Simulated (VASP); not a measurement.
# PbSe (Fm-3m) in VASP: relaxation of cell and atoms with PBE+D3(BJ)

Aim: the relaxation of cell and atoms of PbSe with PBE+D3(BJ).

Program: VASP 6.6.1. These are calculated values, not measurements. Logs are shortened: lines on timing, memory, paths and dates and some standing lists are left out, and cuts for length are marked.

## Step 1: The cell of the first run

It takes space group Fm-3m (No. 225, cubic). Conventional cell: a = 6.182 Å, b = 6.182 Å, c = 6.182 Å, α = 90.00°, β = 90.00°, γ = 90.00°. Pb (site symmetry m-3m) has 6 Se at 3.09 Å within 4.1 Å. Se (site symmetry m-3m) has 6 Pb at 3.09 Å within 4.1 Å.

## Step 2: Relaxation of cell and atoms, PBE+D3(BJ)

Input file INCAR:

```
SYSTEM = PbSe
PREC = Accurate ; ENCUT = 500
EDIFF = 1E-7 ; ISMEAR = 0
SIGMA = 0.02 ; LREAL = .False.
LASPH = .True. ; NELM = 120
ALGO = Normal ; ISIF = 3
LWAVE = .False. ; LCHARG = .False.
GGA = PE ; IVDW = 12
IBRION = 2 ; NSW = 100
EDIFFG = -0.01 ; GGA_COMPAT = .False.
NELMIN = 4
```

Input file KPOINTS:

```
regular mesh
0
Gamma
  10 10 10
  0 0 0
```

Input file POSCAR:

```
PbSe
1.0
    0.0000000000      3.0908236500      3.0908236500
    3.0908236500      0.0000000000      3.0908236500
    3.0908236500      3.0908236500      0.0000000000
Pb Se
1 1
Direct
    0.0000000000      0.0000000000      0.0000000000
    0.5000000000      0.5000000000      0.5000000000
```

Potentials or basis: VASP PAW PBE potentials, release 64 (Pb_d, Se).

Launch:

```
cat potpaw_PBE.64/Pb_d/POTCAR potpaw_PBE.64/Se/POTCAR > POTCAR
mpirun -np 1 vasp_std > vasp.out
```

OUTCAR:

```text
SYSTEM = PbSe
   PREC = Accurate
   ENCUT = 500
   EDIFF = 1E-7
   ISMEAR = 0
   LREAL = .False.
   LASPH = .True.
   NELM = 120
   ISIF = 3
   GGA = PE
   IVDW = 12
   IBRION = 2
   NSW = 100
   EDIFFG = -0.01
   NELMIN = 4
 IVDW          = 12

 ion  position               nearest neighbor table
   1  0.000  0.000  0.000-   2 3.09   2 3.09   2 3.09   2 3.09   2 3.09   2 3.09
   2  0.500  0.500  0.500-   1 3.09   1 3.09   1 3.09   1 3.09   1 3.09   1 3.09

  LATTYP: Found a face centered cubic cell.
 ALAT       =     6.1816473000

  Lattice vectors:

 A1 = (   0.0000000000,   3.0908236500,   3.0908236500)
 A2 = (   3.0908236500,   0.0000000000,   3.0908236500)
 A3 = (   3.0908236500,   3.0908236500,   0.0000000000)

Analysis of symmetry for initial positions (statically):
=====================================================================
 Subroutine PRICEL returns:
 Original cell was already a primitive cell.

 Routine SETGRP: Setting up the symmetry group for a
 face centered cubic supercell.

 Subroutine GETGRP returns: Found 48 space group operations
 (whereof 48 operations were pure point group operations)
 out of a pool of 48 trial point group operations.

The static configuration has the point symmetry O_h .

Analysis of symmetry for dynamics (positions and initial velocities):
=====================================================================
 Subroutine PRICEL returns:
 Original cell was already a primitive cell.

 Routine SETGRP: Setting up the symmetry group for a
 face centered cubic supercell.

 Subroutine GETGRP returns: Found 48 space group operations
 (whereof 48 operations were pure point group operations)
 out of a pool of 48 trial point group operations.

The dynamic configuration has the point symmetry O_h .

 Subroutine INISYM returns: Found 48 space group operations
 (whereof 48 operations are pure point group operations),
 and found     1 'primitive' translations

----------------------------------------------------------------------------------------

                                     Primitive cell

  volume of cell :      59.0545

  direct lattice vectors                    reciprocal lattice vectors
     0.000000000  3.090823650  3.090823650    -0.161769178  0.161769178  0.161769178
     3.090823650  0.000000000  3.090823650     0.161769178 -0.161769178  0.161769178
     3.090823650  3.090823650  0.000000000     0.161769178  0.161769178 -0.161769178

  length of vectors
     4.371084725  4.371084725  4.371084725     0.280192435  0.280192435  0.280192435

  position of ions in fractional coordinates (direct lattice)
     0.000000000  0.000000000  0.000000000
     0.500000000  0.500000000  0.500000000

  ion indices of the primitive-cell ions
   primitive index   ion index
                 1           1
                 2           2

----------------------------------------------------------------------------------------

 KPOINTS: regular mesh

Automatic generation of k-mesh.
 Grid dimensions read from file:
 generate k-points for:   10   10   10

 Generating k-lattice:

  Cartesian coordinates                     Fractional coordinates (reciprocal lattice)
    -0.016176918  0.016176918  0.016176918     0.100000000  0.000000000  0.000000000
     0.016176918 -0.016176918  0.016176918     0.000000000  0.100000000  0.000000000
     0.016176918  0.016176918 -0.016176918     0.000000000  0.000000000  0.100000000

  Length of vectors
     0.028019243  0.028019243  0.028019243

  Shift w.r.t. Gamma in fractional coordinates (k-lattice)
     0.000000000  0.000000000  0.000000000

 Subroutine IBZKPT returns following result:
 ===========================================

 Found     47 irreducible k-points:

 Following reciprocal coordinates:
            Coordinates               Weight
  0.000000  0.000000  0.000000      1.000000
  0.100000  0.000000  0.000000      8.000000
  0.200000  0.000000  0.000000      8.000000
  0.300000  0.000000  0.000000      8.000000
  0.400000  0.000000  0.000000      8.000000
  0.500000  0.000000  0.000000      4.000000
[... 16 lines left out ...]
  0.300000  0.300000  0.000000      6.000000
  0.400000  0.300000  0.000000     24.000000
 [... further k-points ...]
   k-points           NKPTS =     47   k-points in BZ     NKDIM =     47   number of bands    NBANDS=     14
   number of dos      NEDOS =    301   number of ions     NIONS =      2
   total plane-waves  NPLWV =  32768
   dimension x,y,z NGX =    32 NGY =   32 NGZ =   32
   dimension x,y,z NGXF=    64 NGYF=   64 NGZF=   64
   ions per type =               1   1
   NGX,Y,Z   is equivalent  to a cutoff of  12.17, 12.17, 12.17 a.u.
   NGXF,Y,Z  is equivalent  to a cutoff of  24.34, 24.34, 24.34 a.u.
 SYSTEM =  PbSe
   PREC   = accura    normal or accurate (medium, high low for compatibility)
   ISTART =      0    job   : 0-new  1-cont  2-samecut
   ICHARG =      2    charge: 1-file 2-atom 10-const
   ISPIN  =      1    spin polarized calculation?
   LNONCOLLINEAR =      F non collinear calculations
   LSORBIT =      F    spin-orbit coupling
   LASPH  =      T    aspherical Exc in radial PAW
   ENCUT  =  500.0 eV  36.75 Ry    6.06 a.u.   7.97  7.97  7.97*2*pi/ulx,y,z
   NELM   =    120;   NELMIN=  4; NELMDL= -5     # of ELM steps
   EDIFF  = 0.1E-06   stopping-criterion for ELM
   LREAL  =      F    real-space projection
   EDIFFG = -.1E-01   stopping-criterion for IOM
   NSW    =    100    number of steps for IOM
   IBRION =      2    ionic relax: 0-MD 1-quasi-New 2-CG
   NFREE  =      1    steps in history (QN), initial steepest desc. (CG)
   ISIF   =      3    stress and relaxation
   ISYM   =      2    0-nonsym 1-usesym 2-fastsym
   POTIM  = 0.5000    time-step for ionic-motion
   TEBEG  =    0.0;   TEEND  =   0.0 temperature during run
   PSTRESS=    0.0 pullay stress
   NELECT =      20.0000    total number of electrons
   NUPDOWN=      -1.0000    fix difference up-down
   EMIN   =  10.00;   EMAX   =-10.00  energy-range for DOS
   EFERMI =   0.00;   METHOD = LEGACY
   ISMEAR =     0;   SIGMA  =   0.02  broadening in eV -4-tet -1-fermi 0-gaus
   EFERMI_NEDOS =   21; number of points for ismear=-14 and -15
   IALGO  =     38    algorithm
   IMIX   =      4    mixing-type and parameters
     AMIX     =   0.40;   BMIX     =  1.00
     AMIX_MAG =   1.60;   BMIX_MAG =  1.00
  volume/ion in A,a.u.               =      29.53       199.26
  Fermi-wavevector in a.u.,A,eV,Ry     =   1.141127  2.156417 17.717106  1.302171
  Thomas-Fermi vector in A             =   2.277828
   LORBIT       =      0    0 simple, 1 ext, 2 COOP (PROOUT), +10 PAW based schemes
   GGA     = PE    functional components
   LHFCALC =     F    Hartree Fock is set to
   AEXX    =    0.0000 exact exchange contribution
   IVDW    =    12    specifies the selected vdW correction
   LEPSILON=     F    determine dielectric tensor
   LRPA    =     F    only Hartree local field effects (RPA)
 conjugate gradient relaxation of ions
 non-spin polarized calculation
 Gauss-broadening in eV      SIGMA  =   0.02
  energy-cutoff  :      500.00
  volume of cell :       59.05
 maximum number of plane-waves:      1524
   NGX = 15   NGY = 15   NGZ = 15

--------------------------------------- Ionic step        1  -------------------------------------------

 number of electron      19.9999993 magnetization

 Free energy of the ion-electron system (eV)
  ---------------------------------------------------
  ext. energy  EPLUGINS =         0.00000000
  ---------------------------------------------------
  free energy    TOTEN  =        -8.19524986 eV

  energy without entropy =       -8.19524986  energy(sigma->0) =       -8.19524986

 E-fermi :   4.8071     XC(G=0):  -9.3946

 val. band max:        4.6876970910   @ k =   0.5000   0.0000   0.0000
 cond. band min:       5.0731497340   @ k =   0.5000   0.0000   0.0000
 fundamental gap:      0.3854526430
 Fermi energy:         4.8071265985

 k-point     1 :       0.0000    0.0000    0.0000
  band No.  band energies     occupation
      1     -12.0819      2.00000
      2     -12.0819      2.00000
      3     -12.0819      2.00000
      4     -12.0765      2.00000
      5     -12.0765      2.00000
      6      -8.6384      2.00000
      7      -1.6405      2.00000
      8       2.9642      2.00000
      9       2.9642      2.00000
     10       2.9642      2.00000
     11       9.3552      0.00000
     12       9.3552      0.00000
     13       9.3552      0.00000
     14      11.2892      0.00000

 k-point     2 :       0.1000    0.0000    0.0000
  band No.  band energies     occupation
      1     -12.0815      2.00000
      2     -12.0810      2.00000
      3     -12.0810      2.00000
      4     -12.0766      2.00000
      5     -12.0766      2.00000
      6      -8.5661      2.00000
      7      -1.8741      2.00000
      8       2.9891      2.00000
      9       2.9891      2.00000
     10       3.1264      2.00000
[... 444 lines left out ...]
 POSITION                                       TOTAL-FORCE (eV/Angst)
 -----------------------------------------------------------------------------------
     -0.00000      3.05951      3.05951         0.000000      0.000000      0.000000
      3.05951      3.05951      3.05951        -0.000000      0.000000     -0.000000
 -----------------------------------------------------------------------------------
    total drift:                               -0.000000     -0.000000     -0.000000

  FREE ENERGIE OF THE ION-ELECTRON SYSTEM (eV)
  ---------------------------------------------------
  free  energy   TOTEN  =        -8.9144833261 eV

  energy  without entropy=       -8.9144833261  energy(sigma->0) =       -8.91448333

--------------------------------------- Ionic step        3  -------------------------------------------

 number of electron      19.9999998 magnetization

 Free energy of the ion-electron system (eV)
  ---------------------------------------------------
  ext. energy  EPLUGINS =         0.00000000
  ---------------------------------------------------
  free energy    TOTEN  =        -8.18287637 eV

  energy without entropy =       -8.18287637  energy(sigma->0) =       -8.18287637

 E-fermi :   5.0947     XC(G=0):  -9.5022

 val. band max:        4.9913182304   @ k =   0.5000   0.0000   0.0000
 cond. band min:       5.3022532271   @ k =   0.5000   0.0000   0.0000
 fundamental gap:      0.3109349968
 Fermi energy:         5.0946626631

 k-point     1 :       0.0000    0.0000    0.0000
  band No.  band energies     occupation
      1     -11.8321      2.00000
      2     -11.8321      2.00000
      3     -11.8321      2.00000
      4     -11.8278      2.00000
      5     -11.8278      2.00000
      6      -8.5475      2.00000
      7      -1.3184      2.00000
      8       3.1445      2.00000
      9       3.1445      2.00000
     10       3.1445      2.00000
     11       9.6934      0.00000
     12       9.6934      0.00000
     13       9.6934      0.00000
     14      11.5243      0.00000

 k-point     2 :       0.1000    0.0000    0.0000
  band No.  band energies     occupation
      1     -11.8318      2.00000
      2     -11.8317      2.00000
      3     -11.8317      2.00000
      4     -11.8275      2.00000
      5     -11.8275      2.00000
      6      -8.4720      2.00000
      7      -1.5734      2.00000
      8       3.1705      2.00000
      9       3.1705      2.00000
     10       3.3246      2.00000
[... 404 lines left out ...]
 POSITION                                       TOTAL-FORCE (eV/Angst)
 -----------------------------------------------------------------------------------
      0.00000      0.00000      0.00000        -0.000000      0.000000     -0.000000
      3.06676      3.06676      3.06676         0.000000     -0.000000      0.000000
 -----------------------------------------------------------------------------------
    total drift:                                0.000000     -0.000000     -0.000000

  FREE ENERGIE OF THE ION-ELECTRON SYSTEM (eV)
  ---------------------------------------------------
  free  energy   TOTEN  =        -8.9149565057 eV

  energy  without entropy=       -8.9149565057  energy(sigma->0) =       -8.91495651

 reached required accuracy - stopping structural energy minimisation
```

Run time: 33 s. Hardware: 1 thread of Intel Xeon 8481C, shared host; peak memory 0.22 GiB.

What came out:

```
Free energy                           : -8.9150 eV
Relaxed volume                        : 28.84 Å³/atom
Relaxed cell                          : a = 4.337 Å, b = 4.337 Å, c = 4.337 Å, α = 60.00°, β = 60.00°, γ = 60.00°
Space group after relaxing (to 0.1 Å) : Fm-3m (No. 225)
Energy gained by relaxing             : 2.5 meV/atom
Ionic steps                           : 3
Pressure after relaxing               : 0.0 GPa
Band gap on the k mesh                : 0.31 eV
Dispersion energy per atom            : -0.366 eV
```

Step by step:
| step | energy change (eV) | largest force (eV/Å) | pressure (GPa) | volume (Å³) |
| --- | --- | --- | --- | --- |
| 1 | 0.0000 | 0.0000 | -1.14 | 59.05 |
| 2 | -0.0045 | 0.0000 | 0.37 | 57.28 |
| 3 | -0.0050 | 0.0000 | 0.00 | 57.69 |

Final structure:
```
Pb Se
1.0
     0.00000    3.06676    3.06676
     3.06676    0.00000    3.06676
     3.06676    3.06676    0.00000
Pb Se
1 1
Direct
  0.00000 0.00000 0.00000
  0.50000 0.50000 0.50000
```

Caveat: spin-orbit coupling is left out, which moves the levels of the heavy elements.
